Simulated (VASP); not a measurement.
Wanted: the native input for a VASP 6.6.1 run.

* Task: single point
* Functional: PBEsol
* Dispersion: D3(BJ)
* Potentials or basis: VASP PAW PBE potentials, release 64 (W_sv, S)
* Cutoff: 520 eV
* k mesh: 12 × 12 × 12
* Occupations: gaussian, width 0.05 eV
* Spin: no spin polarisation
* Dipole correction: no
* Further INCAR settings: ALGO = Normal; EDIFF = 1e-06; NBANDS = 20

The structure of WS2 lies in POSCAR:

```
WS2
1.0
    1.6470490549      0.9509242152      5.2415810974
   -1.6470490549      0.9509242152      5.2415810974
    0.0000000000     -1.9018484304      5.2415810974
W S
1 2
Direct
    0.9993606434      0.9993606434      0.9993606434
    0.7554860797      0.7554860797      0.7554860797
    0.5764532769      0.5764532769      0.5764532769
```

This cell differs from its parent crystal: ratio of the length along z to the lengths across it x 0.85, volume and fractional coordinates fixed.

The input as run:

INCAR

```
  PREC = Accurate
  ENCUT = 520
  EDIFF = 1E-6
  ISMEAR = 0
  SIGMA = 0.05
  LREAL = F
  LASPH = T
  NELM = 60
  ALGO = Normal
  ISIF = 2
  LWAVE = F
  LCHARG = F
  GGA = PS
  IVDW = 12
  NBANDS = 20
```

KPOINTS

```
Automatic mesh
0
Gamma
  12 12 12
```

Potentials or basis: VASP PAW PBE potentials, release 64 (W_sv, S).

Run with:

```sh
$ cat potpaw_PBE.64/W_sv/POTCAR potpaw_PBE.64/S/POTCAR > POTCAR
$ mpirun -np 1 vasp_std > vasp.out
```

It gave:

```
Pressure                   : 2.7 GPa
Largest force              : 1.875 eV/Å
Band gap on the k mesh     : zero (bands 13 and 14 overlap by 0.64 eV)
Dispersion energy per atom : -0.419 eV
```

Caveat: the stress differs along the axes, from -7 to 23 GPa; the PAW data sets were made with another functional, which shifts forces and pressure a little; spin-orbit coupling is left out, which moves the levels of the heavy elements.

It took 4.7 min on 1 thread of AMD EPYC 9R45 96-Core Processor (Zen 5) (shared host), peak memory 0.35 GiB.
